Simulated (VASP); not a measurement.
**MgAl2C2: relaxation of cell and atoms with LDA**

Crystal: MgAl2C2.

```xyz
5
Lattice="3.3770 0.0000 0.0000 -1.6885 2.9246 0.0000 0.0000 0.0000 5.8170" Properties=species:S:1:pos:R:3 pbc="T T T"
Mg    0.0000    0.0000    0.0000
Al    0.0000    1.9497    2.1948
Al    1.6885    0.9749    3.6222
C     0.0000    1.9497    4.2732
C     1.6885    0.9749    1.5438
```

| Quantity | Value |
| --- | --- |
| Program | VASP 6.6.1 |
| Task | relaxation of cell and atoms |
| Functional | LDA |
| Potentials or basis | VASP PAW LDA potentials, release 64 (Mg, Al, C) |
| Cutoff | 600 eV |
| k mesh | 6 × 6 × 4 |
| Occupations | gaussian, width 0.1 eV |
| Spin | no spin polarisation |
| Dipole correction | no |
| Further INCAR settings | ALGO = Normal; EDIFF = 1e-07; IBRION = 2; EDIFFG = -0.05; NSW = 100; ISIF = 3 |

| Item | Value |
| --- | --- |
| Relaxed volume | 11.06 Å³/atom |
| Relaxed cell | a = 3.345 Å, b = 3.345 Å, c = 5.704 Å, α = 90.00°, β = 90.00°, γ = 120.00° |
| Space group after relaxing (to 0.1 Å) | P-3m1 (No. 164) |
| Energy gained by relaxing | 106.2 meV/atom |
| Ionic steps | 6 |
| Pressure after relaxing | 0.0 GPa |
| Largest force after relaxing | 0.026 eV/Å |
| Band gap on the k mesh | 1.85 eV (least direct gap 3.05 eV) |

Forces in eV/Å, atoms in the order of the input:
```
Mg   0.000  0.000  0.000
Al   0.000  0.000  0.013
Al   0.000  0.000 -0.013
C    0.000  0.000  0.026
C    0.000  0.000 -0.026
```

Stress tensor (GPa, compression positive):
```
 0.15  0.00  0.00
 0.00  0.15  0.00
 0.00  0.00 -0.37
```

The path:
```tsv
step	energy change (eV)	largest force (eV/Å)	pressure (GPa)	volume (Å³)
1	0.0000	3.0127	-3.83	57.45
2	-0.5175	0.3676	1.07	55.20
3	-0.5175	0.3778	1.13	55.18
4	-0.5280	0.1042	-1.14	55.76
5	-0.5280	0.1044	-1.13	55.76
6	-0.5310	0.0258	-0.02	55.28
```

Final structure:
```
Mg Al C
1.0
     3.34540    0.00000    0.00000
    -1.67270    2.89720    0.00000
     0.00000    0.00000    5.70379
Mg Al C
1 2 2
Cartesian
  0.0000 0.0000 5.7038
  0.0000 1.9315 1.9927
  1.6727 0.9657 3.7111
  0.0000 1.9315 4.1703
  1.6727 0.9657 1.5335
```

Levels at points of the mesh, in eV from the valence-band top:
```tsv
k point	band 5	band 6	band 7	band 8	band 9	band 10	band 11	band 12
(0.00, 0.00, 0.00)	-1.11	-0.20	-0.20	-0.19	3.72	4.74	6.71	6.71
(0.50, 0.00, 0.00)	-3.76	-2.63	-2.19	-1.04	2.00	4.56	4.80	6.67
(0.00, 0.00, 0.50)	-0.92	-0.92	-0.43	-0.43	4.67	5.59	6.62	6.62
(0.50, 0.00, 0.50)	-2.39	-1.87	-1.59	-1.44	1.95	3.67	4.14	4.79
```

Wall time 84 s on 1 thread of Intel Xeon 8481C (shared host), peak memory 0.18 GiB.

Caveat: the relaxation stopped at a loose force limit of 0.05 eV/Å, so its end isn't a converged minimum. Zero-point motion and thermal expansion aren't in these numbers.
